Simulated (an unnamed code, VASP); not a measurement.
## Two plane-wave programs on Ta2N

```xyz
3
Lattice="2.9797 0.0000 0.0000 -1.4899 2.5805 0.0000 0.0000 0.0000 4.7849" Properties=species:S:1:pos:R:3 pbc="T T T"
Ta    1.4899    0.8602    3.5728
Ta    0.0000    1.7203    1.2121
N     0.0000    0.0000    0.0000
```

Alike in both runs: task single point; functional LDA; k mesh 18 × 18 × 10; occupations gaussian, width 0.15 eV; no spin polarisation.

```csv
,VASP,unnamed code
version,VASP 6.6.1,unnamed code
potentials or method,"VASP PAW LDA potentials, release 64 (Ta_pv, N), cutoff 520 eV","scalar-relativistic, plane waves, PAW"
valence electrons in the cell,27,31
```

VASP gave:

```
gap on the k mesh at the Fermi level (eV)                     : none
pressure (GPa)                                                : 21.6
traceless stress, the component that is largest in VASP (GPa) : -4.44
rms of the force components (eV/Å)                            : 0.354
```

Task: What did the unnamed code give for the same quantities?

Result: gap on the k mesh at the Fermi level (eV): none; pressure (GPa): 19.7; traceless stress, the component that is largest in VASP (GPa): -4.32; rms of the force components (eV/Å): 0.324.

LDA's correlation is that of Perdew and Zunger in VASP and of Perdew and Wang (1992) in the unnamed code. Atom by atom the forces differ by 0.029 eV/Å (rms over components). A gap of «none» marks a metal or a gap that the smearing closes. VASP's potentials hold 27 valence electrons a cell and the unnamed code's 31, so a difference there can come from the potentials and not from the codes.

Neither program's run includes spin-orbit coupling.

Run times:

|  | VASP | unnamed code |
| --- | --- | --- |
| wall time | not given | 15 s |
| run on | 1 core | 2 threads |
| processor | Intel Xeon 6975P-C | Arm Neoverse N1 |
| launch command | `mpirun -np 1 vasp_std > vasp.out` | `dft run input.yaml --threads 2 --pin off --max-ram 4096MiB --backend cpu --events-out ev --progress --plain --runs-dir out` |

Each time is that of a single run on a shared host, so it is rough. A run may also have computed things that aren't shown. The unnamed code was a development build. These times show the scale of the cost.
